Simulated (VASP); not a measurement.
# Sc in VASP: relaxation of the atoms with PBE

Aim: the relaxation of the atoms of Sc with PBE.

All numbers are computed with VASP 6.6.1; they aren't measurements. Logs are shortened: lines on timing, memory, paths and dates and some standing lists are left out, and cuts for length are marked.

### Step 1. The cell of the first run

The cell holds a slab with vacuum, 3 atoms: a = 3.320 Å, b = 3.320 Å, c = 21.166 Å, α = 90.00°, β = 90.00°, γ = 120.00°.

### Step 2. Relaxation of the atoms, PBE

Input file INCAR:

```
ALGO = Normal ; DIPOL = 0.5 0.5 0.500
EDIFF = 1E-6 ; EDIFFG = -0.01
ENCUT = 520 ; GGA = PE
IBRION = 2 ; IDIPOL = 3
ISIF = 2 ; ISMEAR = -1
LASPH = True ; LCHARG = False
LDIPOL = True ; LREAL = False
LWAVE = False ; NELM = 80
NSW = 32 ; PREC = Accurate
SIGMA = 0.05
```

Input file KPOINTS:

```
k-points
0
Gamma
  13 13 1
```

Input file POSCAR:

```
Sc
1.0
    3.3200156578      0.0000000000      0.0000000000
   -1.6600078289      2.8752179006      0.0000000000
    0.0000000000      0.0000000000     21.1663000000
Sc
3
Direct
    0.0000000000      0.0000000000      0.3818623785
    0.3333333333      0.6666666667      0.4999999217
    0.0000000000      0.0000000000      0.6181376998
```

Potentials or basis: VASP PAW PBE potentials, release 64 (Sc_sv).

Command:

```sh
$ cat potpaw_PBE.64/Sc_sv/POTCAR > POTCAR
$ mpirun -np 1 vasp_std > vasp.out
```

OUTCAR:

```text
EDIFF = 1E-6
   EDIFFG = -0.01
   ENCUT = 520
   GGA = PE
   IBRION = 2
   ISIF = 2
   ISMEAR = -1
   LASPH = True
   LREAL = False
   NELM = 80
   NSW = 32
   PREC = Accurate

 ion  position               nearest neighbor table
   1  0.000  0.000  0.382-   2 3.15   2 3.15   2 3.15
   2  0.333  0.667  0.500-   1 3.15   1 3.15   1 3.15   3 3.15   3 3.15   3 3.15
   3  0.000  0.000  0.618-   2 3.15   2 3.15   2 3.15

  LATTYP: Found a hexagonal cell.
 ALAT       =     3.3200156578
 C/A-ratio  =     6.3753614988

  Lattice vectors:

 A1 = (   3.3200156578,   0.0000000000,   0.0000000000)
 A2 = (  -1.6600078289,   2.8752179006,   0.0000000000)
 A3 = (   0.0000000000,   0.0000000000,  21.1663000000)

Analysis of symmetry for initial positions (statically):
=====================================================================
 Subroutine PRICEL returns:
 Original cell was already a primitive cell.

 Routine SETGRP: Setting up the symmetry group for a
 hexagonal supercell.

 Subroutine GETGRP returns: Found 12 space group operations
 (whereof 12 operations were pure point group operations)
 out of a pool of 24 trial point group operations.

The static configuration has the point symmetry D_3h.

Analysis of symmetry for dynamics (positions and initial velocities):
=====================================================================
 Subroutine PRICEL returns:
 Original cell was already a primitive cell.

 Routine SETGRP: Setting up the symmetry group for a
 hexagonal supercell.

 Subroutine GETGRP returns: Found 12 space group operations
 (whereof 12 operations were pure point group operations)
 out of a pool of 24 trial point group operations.

The dynamic configuration has the point symmetry D_3h.

 Subroutine INISYM returns: Found 12 space group operations
 (whereof 12 operations are pure point group operations),
 and found     1 'primitive' translations

----------------------------------------------------------------------------------------

                                     Primitive cell

  volume of cell :     202.0486

  direct lattice vectors                    reciprocal lattice vectors
     3.320015658  0.000000000  0.000000000     0.301203399  0.173899863  0.000000000
    -1.660007829  2.875217901  0.000000000     0.000000000  0.347799727  0.000000000
     0.000000000  0.000000000 21.166300000     0.000000000  0.000000000  0.047244913

  length of vectors
     3.320015658  3.320015658 21.166300000     0.347799727  0.347799727  0.047244913

  position of ions in fractional coordinates (direct lattice)
     0.000000000  0.000000000  0.381862379
     0.333333333  0.666666667  0.499999922
     0.000000000  0.000000000  0.618137700

  ion indices of the primitive-cell ions
   primitive index   ion index
                 1           1
                 2           2
                 3           3

----------------------------------------------------------------------------------------

 KPOINTS: k-points

Automatic generation of k-mesh.
 Grid dimensions read from file:
 generate k-points for:   13   13    1

 Generating k-lattice:

  Cartesian coordinates                     Fractional coordinates (reciprocal lattice)
     0.023169492  0.013376913  0.000000000     0.076923077  0.000000000  0.000000000
     0.000000000  0.026753825  0.000000000     0.000000000  0.076923077  0.000000000
     0.000000000  0.000000000  0.047244913     0.000000000  0.000000000  1.000000000

  Length of vectors
     0.026753825  0.026753825  0.047244913

  Shift w.r.t. Gamma in fractional coordinates (k-lattice)
     0.000000000  0.000000000  0.000000000

 Subroutine IBZKPT returns following result:
 ===========================================

 Found     21 irreducible k-points:

 Following reciprocal coordinates:
            Coordinates               Weight
  0.000000  0.000000  0.000000      1.000000
  0.076923  0.000000  0.000000      6.000000
  0.153846 -0.000000  0.000000      6.000000
  0.230769 -0.000000  0.000000      6.000000
  0.307692 -0.000000  0.000000      6.000000
  0.384615 -0.000000  0.000000      6.000000
[... 13 lines left out ...]
  0.384615  0.230769  0.000000      6.000000
  0.307692  0.307692  0.000000      6.000000
   k-points           NKPTS =     21   k-points in BZ     NKDIM =     21   number of bands    NBANDS=     20
   number of dos      NEDOS =    301   number of ions     NIONS =      3
   total plane-waves  NPLWV = 125440
   dimension x,y,z NGX =    28 NGY =   28 NGZ =  160
   dimension x,y,z NGXF=    56 NGYF=   56 NGZF=  320
   ions per type =               3
   NGX,Y,Z   is equivalent  to a cutoff of  14.02, 14.02, 12.57 a.u.
   NGXF,Y,Z  is equivalent  to a cutoff of  28.04, 28.04, 25.13 a.u.
 SYSTEM =  unknown system
   PREC   = accura    normal or accurate (medium, high low for compatibility)
   ISTART =      0    job   : 0-new  1-cont  2-samecut
   ICHARG =      2    charge: 1-file 2-atom 10-const
   ISPIN  =      1    spin polarized calculation?
   LNONCOLLINEAR =      F non collinear calculations
   LSORBIT =      F    spin-orbit coupling
   LASPH  =      T    aspherical Exc in radial PAW
   ENCUT  =  520.0 eV  38.22 Ry    6.18 a.u.   6.17  6.17 39.36*2*pi/ulx,y,z
   NELM   =     80;   NELMIN=  2; NELMDL= -5     # of ELM steps
   EDIFF  = 0.1E-05   stopping-criterion for ELM
   LREAL  =      F    real-space projection
   EDIFFG = -.1E-01   stopping-criterion for IOM
   NSW    =     32    number of steps for IOM
   IBRION =      2    ionic relax: 0-MD 1-quasi-New 2-CG
   NFREE  =      1    steps in history (QN), initial steepest desc. (CG)
   ISIF   =      2    stress and relaxation
   ISYM   =      2    0-nonsym 1-usesym 2-fastsym
   POTIM  = 0.5000    time-step for ionic-motion
   TEBEG  =    0.0;   TEEND  =   0.0 temperature during run
   PSTRESS=    0.0 pullay stress
   NELECT =      33.0000    total number of electrons
   NUPDOWN=      -1.0000    fix difference up-down
   EMIN   =  10.00;   EMAX   =-10.00  energy-range for DOS
   EFERMI =   0.00;   METHOD = LEGACY
   ISMEAR =    -1;   SIGMA  =   0.05  broadening in eV -4-tet -1-fermi 0-gaus
   EFERMI_NEDOS =   21; number of points for ismear=-14 and -15
   IALGO  =     38    algorithm
   IMIX   =      4    mixing-type and parameters
     AMIX     =   0.40;   BMIX     =  1.00
     AMIX_MAG =   1.60;   BMIX_MAG =  1.00
  volume/ion in A,a.u.               =      67.35       454.50
  Fermi-wavevector in a.u.,A,eV,Ry     =   0.894872  1.691063 10.895487  0.800796
  Thomas-Fermi vector in A             =   2.017132
   LORBIT       =      0    0 simple, 1 ext, 2 COOP (PROOUT), +10 PAW based schemes
   GGA     = PE    functional components
   LHFCALC =     F    Hartree Fock is set to
   AEXX    =    0.0000 exact exchange contribution
   IVDW    =     0    specifies the selected vdW correction
   LEPSILON=     F    determine dielectric tensor
   LRPA    =     F    only Hartree local field effects (RPA)
 conjugate gradient relaxation of ions
 non-spin polarized calculation
  energy-cutoff  :      520.00
  volume of cell :      202.05
 maximum number of plane-waves:      5467
 NGX is ok and might be reduce to    28

 dipolmoment           0.000000      0.000000     -0.000000 electrons x Angstroem

 number of electron      33.0000004 magnetization

 dipolmoment           0.000000      0.000000      0.000000 electrons x Angstroem

 Free energy of the ion-electron system (eV)
  ---------------------------------------------------
  ext. energy  EPLUGINS =         0.00000000
  ---------------------------------------------------
  free energy    TOTEN  =       -17.28910595 eV

  energy without entropy =      -17.22479628  energy(sigma->0) =      -17.25695111

 E-fermi :  -0.6693     XC(G=0):  -4.4946

 val. band max:       -0.6832395618   @ k =   0.3846   0.2308   0.0000
 cond. band min:      -0.6656788992   @ k =   0.1538   0.1538   0.0000
 fundamental gap:      0.0175606626
 Fermi energy:        -0.6692521805

 k-point     1 :       0.0000    0.0000    0.0000
  band No.  band energies     occupation
      1     -50.4168      2.00000
      2     -50.4152      2.00000
      3     -49.8063      2.00000
      4     -29.1566      2.00000
      5     -29.1108      2.00000
      6     -28.8872      2.00000
[... 12 lines left out ...]
     19       0.6665      0.00000
     20       0.7033      0.00000

 k-point     2 :       0.0769    0.0000    0.0000
  band No.  band energies     occupation
      1     -50.4149      2.00000
      2     -50.4134      2.00000
      3     -49.8045      2.00000
      4     -29.1525      2.00000
      5     -29.1096      2.00000
      6     -28.9021      2.00000
[... 12 lines left out ...]
     19       0.6018      0.00000
     20       0.6129      0.00000

 k-point     3 :       0.1538   -0.0000    0.0000
  band No.  band energies     occupation
      1     -50.4096      2.00000
      2     -50.4083      2.00000
      3     -49.7997      2.00000
      4     -29.1410      2.00000
      5     -29.1062      2.00000
      6     -28.9458      2.00000
[... 12 lines left out ...]
     19       0.2752      0.00000
     20       0.4458      0.00000

 k-point     4 :       0.2308   -0.0000    0.0000
  band No.  band energies     occupation
      1     -50.4022      2.00000
      2     -50.4012      2.00000
      3     -49.7928      2.00000
      4     -29.1251      2.00000
      5     -29.1020      2.00000
      6     -29.0059      2.00000
[... 12 lines left out ...]
     19      -0.0937      0.00002
     20       0.3561      0.00000

 k-point     5 :       0.3077   -0.0000    0.0000
  band No.  band energies     occupation
      1     -50.3943      2.00000
      2     -50.3936      2.00000
      3     -49.7856      2.00000
      4     -29.1106      2.00000
      5     -29.0984      2.00000
      6     -29.0654      2.00000
[... 12 lines left out ...]
     19      -0.2829      0.00088
     20       0.3999      0.00000

 k-point     6 :       0.3846   -0.0000    0.0000
  band No.  band energies     occupation
      1     -50.3877      2.00000
      2     -50.3874      2.00000
      3     -49.7795      2.00000
      4     -29.1275      2.00000
      5     -29.1116      2.00000
      6     -29.0939      2.00000
[... 12 lines left out ...]
     19      -0.2944      0.00111
     20       0.4622      0.00000

 k-point     7 :       0.4615    0.0000    0.0000
  band No.  band energies     occupation
      1     -50.3840      2.00000
      2     -50.3838      2.00000
      3     -49.7761      2.00000
      4     -29.1534      2.00000
      5     -29.1387      2.00000
      6     -29.0935      2.00000
[... 12 lines left out ...]
     19      -0.1516      0.00006
     20       0.5346      0.00000
[... 208 lines left out ...]
 k-point    17 :       0.3846    0.1538    0.0000
  band No.  band energies     occupation
      1     -50.3823      2.00000
      2     -50.3821      2.00000
      3     -49.7745      2.00000
      4     -29.1347      2.00000
      5     -29.1216      2.00000
      6     -29.0915      2.00000
[... 12 lines left out ...]
     19      -0.2347      0.00034
     20       0.1684      0.00000

 k-point    18 :       0.2308    0.2308    0.0000
  band No.  band energies     occupation
      1     -50.3858      2.00000
      2     -50.3855      2.00000
      3     -49.7778      2.00000
      4     -29.1051      2.00000
      5     -29.0933      2.00000
      6     -29.0876      2.00000
[... 12 lines left out ...]
     19      -0.4539      0.02657
     20       0.1615      0.00000

 k-point    19 :       0.3077    0.2308    0.0000
  band No.  band energies     occupation
      1     -50.3819      2.00000
      2     -50.3817      2.00000
      3     -49.7741      2.00000
      4     -29.1124      2.00000
      5     -29.1000      2.00000
      6     -29.0906      2.00000
[... 12 lines left out ...]
     19      -0.4049      0.01007
     20       0.0491      0.00000

 k-point    20 :       0.3846    0.2308    0.0000
  band No.  band energies     occupation
      1     -50.3804      2.00000
      2     -50.3803      2.00000
      3     -49.7728      2.00000
      4     -29.1145      2.00000
      5     -29.1033      2.00000
      6     -29.0896      2.00000
[... 12 lines left out ...]
     19      -0.2007      0.00017
     20      -0.1141      0.00003

 k-point    21 :       0.3077    0.3077    0.0000
  band No.  band energies     occupation
      1     -50.3798      2.00000
      2     -50.3797      2.00000
      3     -49.7722      2.00000
      4     -29.0946      2.00000
      5     -29.0894      2.00000
      6     -29.0835      2.00000
[... 12 lines left out ...]
     19      -0.1969      0.00016
     20      -0.1509      0.00006

------------------------ aborting loop because EDIFF is reached ----------------------------------------

 vacuum level on the upper side and lower side of the slab       (xc-potential included)        -0.180        -0.180

  FORCE on cell =-STRESS in cart. coord.  units (eV):
  Direction    XX          YY          ZZ          XY          YZ          ZX
  --------------------------------------------------------------------------------------
  -------------------------------------------------------------------------------------
  Total       -0.5689732     -0.5689732     -0.0102437      0.0000000      0.0000000      0.0000000
  in kB       -4.5117655     -4.5117655     -0.0812294      0.0000000      0.0000000      0.0000000
  external PRESSURE =      -3.0349201 kB  Pullay stress =       0.0000000 kB

 VOLUME and BASIS-vectors are now :
 -----------------------------------------------------------------------------
  energy-cutoff  :      520.00
  volume of cell :      202.05
      direct lattice vectors                 reciprocal lattice vectors
     3.320015658  0.000000000  0.000000000     0.301203399  0.173899863  0.000000000
    -1.660007829  2.875217901  0.000000000     0.000000000  0.347799727  0.000000000
     0.000000000  0.000000000 21.166300000     0.000000000  0.000000000  0.047244913

 POSITION                                       TOTAL-FORCE (eV/Angst)
 -----------------------------------------------------------------------------------
      0.00000      0.00000      8.08261         0.000000     -0.000000     -0.003559
     -0.00000      1.91681     10.58315        -0.000000      0.000000      0.000000
      0.00000      0.00000     13.08369         0.000000     -0.000000      0.003559
 -----------------------------------------------------------------------------------
    total drift:                                0.000000     -0.000000      0.000025

  FREE ENERGIE OF THE ION-ELECTRON SYSTEM (eV)
  ---------------------------------------------------
  free  energy   TOTEN  =       -17.2891059533 eV

  energy  without entropy=      -17.2247962766  energy(sigma->0) =      -17.25695111

 reached required accuracy - stopping structural energy minimisation

 vacuum level on the upper side and lower side of the slab         2.632         2.632
```

Wall time 2.5 min (1 thread of Intel Xeon 8481C, shared host); peak memory 0.38 GiB.

Results:

* Free energy: -17.2891 eV
* Largest force after relaxing: 0.004 eV/Å
* Band gap on the k mesh: zero (an odd number of electrons rules out a gap without spin polarisation)

Forces in eV/Å, atoms in the order of the input:
```
Sc   0.000  0.000 -0.004
Sc   0.000  0.000  0.000
Sc   0.000  0.000  0.004
```

Final structure:
```cif
data_structure
_symmetry_space_group_name_H-M 'P 1'
_symmetry_Int_Tables_number 1
_cell_length_a 3.3200
_cell_length_b 3.3200
_cell_length_c 21.1663
_cell_angle_alpha 90.000
_cell_angle_beta 90.000
_cell_angle_gamma 120.000
_cell_volume 202.05
loop_
_atom_site_label
_atom_site_type_symbol
_atom_site_fract_x
_atom_site_fract_y
_atom_site_fract_z
_atom_site_occupancy
Sc1 Sc 0.00000 0.00000 0.38186 1
Sc2 Sc 0.33333 0.66667 0.50000 1
Sc3 Sc 0.00000 0.00000 0.61814 1
```

Caveat: the relaxation stopped at its first step, so nothing moved.
